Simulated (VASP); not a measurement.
# SiO2 (P4_2/mnm) in VASP: single point with PBE

Aim: the single point of SiO2 with PBE.

Program: VASP 6.6.1. These are calculated values, not measurements. Logs are shortened: lines on timing, memory, paths and dates and some standing lists are left out, and cuts for length are marked.

## Step 1: The cell of the first run

The structure is tetragonal, space group P4_2/mnm (No. 136). The conventional cell has a = 4.356 Å, b = 4.356 Å, c = 2.634 Å, α = 90.00°, β = 90.00°, γ = 90.00°. Si (site symmetry mmm) has 6 O at 1.78 to 1.89 Å within 2.4 Å. O (site symmetry m2m) has 3 Si at 1.78 to 1.89 Å and 1 O at 2.39 Å within 2.4 Å.

## Step 2: Single point, PBE

The input, INCAR:

```
PREC = Accurate ; ENCUT = 600
EDIFF = 1E-6 ; ISMEAR = 0
SIGMA = 0.02 ; LREAL = F
LASPH = T ; NELM = 120
ALGO = Normal ; ISIF = 2
LWAVE = F ; LCHARG = T
GGA = PE ; LELF = T
LVHAR = T ; NBANDS = 25
GGA_COMPAT = F
```

The input, KPOINTS:

```
Automatic mesh
0
Gamma
  6 6 8
```

The input, POSCAR:

```
SiO2
1.0
    4.3563597994      0.0000000000      0.0000000000
    0.0000000000      4.3563597994      0.0000000000
    0.0000000000      0.0000000000      2.6338188679
Si O
2 4
Direct
    0.0000000000      0.0000000000      0.0000000000
    0.5000000000      0.5000000000      0.5000000000
    0.6940000000      0.6940000000      0.0000000000
    0.3060000000      0.3060000000      0.0000000000
    0.8060000000      0.1940000000      0.5000000000
    0.1940000000      0.8060000000      0.5000000000
```

Potentials or basis: VASP PAW PBE potentials, release 64 (Si, O).

On the command line:

```bash
> cat potpaw_PBE.64/Si/POTCAR potpaw_PBE.64/O/POTCAR > POTCAR
> mpirun -np 1 vasp_std > vasp.out
```

OUTCAR:

```text
PREC = Accurate
   ENCUT = 600
   EDIFF = 1E-6
   ISMEAR = 0
   LREAL = F
   LASPH = T
   NELM = 120
   ISIF = 2
   GGA = PE

 ion  position               nearest neighbor table
   1  0.000  0.000  0.000-   5 1.78   6 1.78   5 1.78   6 1.78   3 1.89   4 1.89
   2  0.500  0.500  0.500-   3 1.78   4 1.78   3 1.78   4 1.78   5 1.89   6 1.89
   3  0.694  0.694  0.000-   2 1.78   2 1.78   1 1.89
   4  0.306  0.306  0.000-   2 1.78   2 1.78   1 1.89
   5  0.806  0.194  0.500-   1 1.78   1 1.78   2 1.89
   6  0.194  0.806  0.500-   1 1.78   1 1.78   2 1.89

  LATTYP: Found a simple tetragonal cell.
 ALAT       =     4.3563597994
 C/A-ratio  =     0.6045916750

  Lattice vectors:

 A1 = (   4.3563597994,   0.0000000000,   0.0000000000)
 A2 = (   0.0000000000,   4.3563597994,   0.0000000000)
 A3 = (   0.0000000000,   0.0000000000,   2.6338188679)

Analysis of symmetry for initial positions (statically):
=====================================================================
 Subroutine PRICEL returns:
 Original cell was already a primitive cell.

 Routine SETGRP: Setting up the symmetry group for a
 simple tetragonal supercell.

 Subroutine GETGRP returns: Found 16 space group operations
 (whereof  8 operations were pure point group operations)
 out of a pool of 16 trial point group operations.

The static configuration has the point symmetry D_2h.
 The point group associated with its full space group is D_4h.

Analysis of symmetry for dynamics (positions and initial velocities):
=====================================================================
 Subroutine PRICEL returns:
 Original cell was already a primitive cell.

 Routine SETGRP: Setting up the symmetry group for a
 simple tetragonal supercell.

 Subroutine GETGRP returns: Found 16 space group operations
 (whereof  8 operations were pure point group operations)
 out of a pool of 16 trial point group operations.

The dynamic configuration has the point symmetry D_2h.
 The point group associated with its full space group is D_4h.

 Subroutine INISYM returns: Found 16 space group operations
 (whereof  8 operations are pure point group operations),
 and found     1 'primitive' translations

----------------------------------------------------------------------------------------

                                     Primitive cell

[... 94 lines left out ...]
   LSORBIT =      F    spin-orbit coupling
   LASPH  =      T    aspherical Exc in radial PAW
   ENCUT  =  600.0 eV  44.10 Ry    6.64 a.u.   8.70  8.70  5.26*2*pi/ulx,y,z
   NELM   =    120;   NELMIN=  2; NELMDL= -5     # of ELM steps
   EDIFF  = 0.1E-05   stopping-criterion for ELM
   LREAL  =      F    real-space projection
   EDIFFG = 0.1E-04   stopping-criterion for IOM
   NSW    =      0    number of steps for IOM
   IBRION =     -1    ionic relax: 0-MD 1-quasi-New 2-CG
   NFREE  =      0    steps in history (QN), initial steepest desc. (CG)
   ISIF   =      2    stress and relaxation
   ISYM   =      2    0-nonsym 1-usesym 2-fastsym
   POTIM  = 0.5000    time-step for ionic-motion
   TEBEG  =    0.0;   TEEND  =   0.0 temperature during run
   PSTRESS=    0.0 pullay stress
   NELECT =      32.0000    total number of electrons
   NUPDOWN=      -1.0000    fix difference up-down
   EMIN   =  10.00;   EMAX   =-10.00  energy-range for DOS
   EFERMI =   0.00;   METHOD = LEGACY
   ISMEAR =     0;   SIGMA  =   0.02  broadening in eV -4-tet -1-fermi 0-gaus
   EFERMI_NEDOS =   21; number of points for ismear=-14 and -15
   IALGO  =     38    algorithm
   IMIX   =      4    mixing-type and parameters
     AMIX     =   0.40;   BMIX     =  1.00
     AMIX_MAG =   1.60;   BMIX_MAG =  1.00
  volume/ion in A,a.u.               =       8.33        56.22
  Fermi-wavevector in a.u.,A,eV,Ry     =   1.410957  2.666322 27.086463  1.990799
  Thomas-Fermi vector in A             =   2.532857
   LORBIT       =      0    0 simple, 1 ext, 2 COOP (PROOUT), +10 PAW based schemes
   GGA     = PE    functional components
   LHFCALC =     F    Hartree Fock is set to
   AEXX    =    0.0000 exact exchange contribution
   IVDW    =     0    specifies the selected vdW correction
   LEPSILON=     F    determine dielectric tensor
   LRPA    =     F    only Hartree local field effects (RPA)
 non-spin polarized calculation
 Gauss-broadening in eV      SIGMA  =   0.02
  energy-cutoff  :      600.00
  volume of cell :       49.98
 maximum number of plane-waves:      1706
 NGX is ok and might be reduce to    36
   NGX = 17   NGY = 17   NGZ = 11

 number of electron      31.9999988 magnetization

 Free energy of the ion-electron system (eV)
  ---------------------------------------------------
  ext. energy  EPLUGINS =         0.00000000
  ---------------------------------------------------
  free energy    TOTEN  =       -46.17664147 eV

  energy without entropy =      -46.17664147  energy(sigma->0) =      -46.17664147

 E-fermi :   7.3319     XC(G=0): -11.8837

 val. band max:        7.1868849171   @ k =   0.0000   0.0000   0.0000
 cond. band min:      11.7293058304   @ k =   0.0000   0.0000   0.0000
 fundamental gap:      4.5424209133
 Fermi energy:         7.3318618799

 k-point     1 :       0.0000    0.0000    0.0000
  band No.  band energies     occupation
      1     -14.6823      2.00000
      2     -11.5079      2.00000
      3     -11.5079      2.00000
      4     -11.3891      2.00000
      5      -3.2685      2.00000
      6       0.9270      2.00000
[... 661 lines left out ...]
     24      20.3518      0.00000
     25      20.5951      0.00000

 [... further k-points ...]
[... 5 lines left out ...]
  --------------------------------------------------------------------------------------
  -------------------------------------------------------------------------------------
  Total       -4.5577324     -4.5577324      1.8595620     -0.0000000      0.0000000      0.0000000
  in kB     -146.0918606   -146.0918606     59.6057075     -0.0000000      0.0000000      0.0000000
  external PRESSURE =     -77.5260046 kB  Pullay stress =       0.0000000 kB

 VOLUME and BASIS-vectors are now :
 -----------------------------------------------------------------------------
  energy-cutoff  :      600.00
  volume of cell :       49.98
      direct lattice vectors                 reciprocal lattice vectors
     4.356359799  0.000000000  0.000000000     0.229549451  0.000000000  0.000000000
     0.000000000  4.356359799  0.000000000     0.000000000  0.229549451  0.000000000
     0.000000000  0.000000000  2.633818868     0.000000000  0.000000000  0.379676831

 POSITION                                       TOTAL-FORCE (eV/Angst)
 -----------------------------------------------------------------------------------
      0.00000      0.00000      0.00000        -0.000000      0.000000      0.000000
      2.17818      2.17818      1.31691        -0.000000      0.000000      0.000000
      3.02331      3.02331      0.00000        -0.553165     -0.553165     -0.000000
      1.33305      1.33305      0.00000         0.553165      0.553165      0.000000
      3.51123      0.84513      1.31691         0.553165     -0.553165     -0.000000
      0.84513      3.51123      1.31691        -0.553165      0.553165      0.000000
 -----------------------------------------------------------------------------------
    total drift:                               -0.000000      0.000000      0.000000

  FREE ENERGIE OF THE ION-ELECTRON SYSTEM (eV)
  ---------------------------------------------------
  free  energy   TOTEN  =       -46.1766414750 eV

  energy  without entropy=      -46.1766414750  energy(sigma->0) =      -46.17664147
```

OSZICAR:

```text
N       E                     dE             d eps       ncg     rms          rms(c)
DAV:   1     0.152775229893E+03    0.15278E+03   -0.18909E+04  2516   0.137E+03
DAV:   2    -0.424900848750E+02   -0.19527E+03   -0.18615E+03  3198   0.293E+02
DAV:   3    -0.506079529957E+02   -0.81179E+01   -0.80777E+01  3349   0.568E+01
DAV:   4    -0.506657399285E+02   -0.57787E-01   -0.57768E-01  2907   0.549E+00
DAV:   5    -0.506662343865E+02   -0.49446E-03   -0.49434E-03  3360   0.486E-01    0.165E+01
DAV:   6    -0.461091004429E+02    0.45571E+01   -0.13036E+01  3148   0.242E+01    0.743E+00
DAV:   7    -0.461603206005E+02   -0.51220E-01   -0.77038E-01  3152   0.493E+00    0.283E+00
DAV:   8    -0.461703607534E+02   -0.10040E-01   -0.29578E-02  3150   0.147E+00    0.106E+00
DAV:   9    -0.461764518257E+02   -0.60911E-02   -0.10355E-02  3258   0.848E-01    0.262E-01
DAV:  10    -0.461766649414E+02   -0.21312E-03   -0.65115E-04  3095   0.182E-01    0.507E-02
DAV:  11    -0.461766400369E+02    0.24904E-04   -0.10448E-04  3310   0.745E-02    0.111E-02
DAV:  12    -0.461766412500E+02   -0.12131E-05   -0.66494E-06  3087   0.179E-02    0.404E-03
DAV:  13    -0.461766414750E+02   -0.22499E-06   -0.77140E-07  2378   0.643E-03
   1 F= -.46176641E+02 E0= -.46176641E+02  d E =-.592532E-27
```

stdout:

```text
POSCAR found type information on POSCAR SiO
 POSCAR found :  2 types and       6 ions
 scaLAPACK will be used
 LDA part: xc-table for (Slater+PW92), standard interpolation
 POSCAR, INCAR and KPOINTS ok, starting setup
 FFT: planning ... GRIDC
 FFT: planning ... GRID_SOFT
 FFT: planning ... GRID
 WAVECAR not read
 entering main loop
```

Run time: 36 s. Hardware: 1 thread of Intel Xeon 8481C, shared host; peak memory 0.21 GiB.

What came out:

* Free energy: -46.1766 eV
* Pressure: -7.8 GPa
* Largest force: 0.782 eV/Å
* Band gap on the k mesh: 4.54 eV

Forces on the atoms (eV/Å):
```
Si   0.000  0.000  0.000
Si   0.000  0.000  0.000
O   -0.553 -0.553  0.000
O    0.553  0.553  0.000
O    0.553 -0.553  0.000
O   -0.553  0.553  0.000
```

Caveat: the stress differs along the axes, from -15 to 6 GPa.
